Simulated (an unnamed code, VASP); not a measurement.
# ZrO2 in VASP and in the unnamed code

```
CELL_PARAMETERS angstrom
3.62082 0.00000 0.00000
0.00000 3.62082 0.00000
0.00000 0.00000 5.28315
ATOMIC_POSITIONS crystal
Zr 0.00000 0.00000 0.00000
Zr 0.50000 0.50000 0.50000
O 0.00552 0.50000 0.19281
O 0.00000 0.50000 0.69281
O 0.50000 0.00000 0.30719
O 0.50000 0.00000 0.80719
```

Alike in both runs: task single point; functional PBE; k mesh 6 × 6 × 4; occupations gaussian, width 0.05 eV; non-collinear spin, spin-orbit coupling.

|  | VASP | unnamed code |
| --- | --- | --- |
| version | VASP 6.6.1 | unnamed code |
| potentials or method | VASP PAW PBE potentials, release 64 (Zr_sv, O) | plane waves, PAW |
| plane-wave cutoff (eV) | 600 | 420 |
| valence electrons in the cell | 48 | 48 |

|  | VASP | unnamed code | unnamed code less VASP |
| --- | --- | --- | --- |
| pressure (GPa) | 0.1 | 0.0 | -0.10 |
| traceless stress, the component that is largest in VASP (GPa) | -0.11 | -0.03 | +0.078 |
| rms of the force components (eV/Å) | 0.036 | 0.035 | -0.0009 |

Atom by atom the forces differ by 0.009 eV/Å (rms over components). The functional is the same, so the differences come from potentials, cutoffs and numerics.

Cost of the runs:

- unnamed code: 26 s of wall time on 4 threads of an Arm Neoverse V2, started by `dft run input.yaml --threads 4 --pin off --max-ram 7168MiB --backend cpu --events-out ev --progress --plain --runs-dir out`.

Each time is that of a single run on a host shared with other jobs, which can slow it. A run may also have computed things that aren't shown. The unnamed code was a development build.
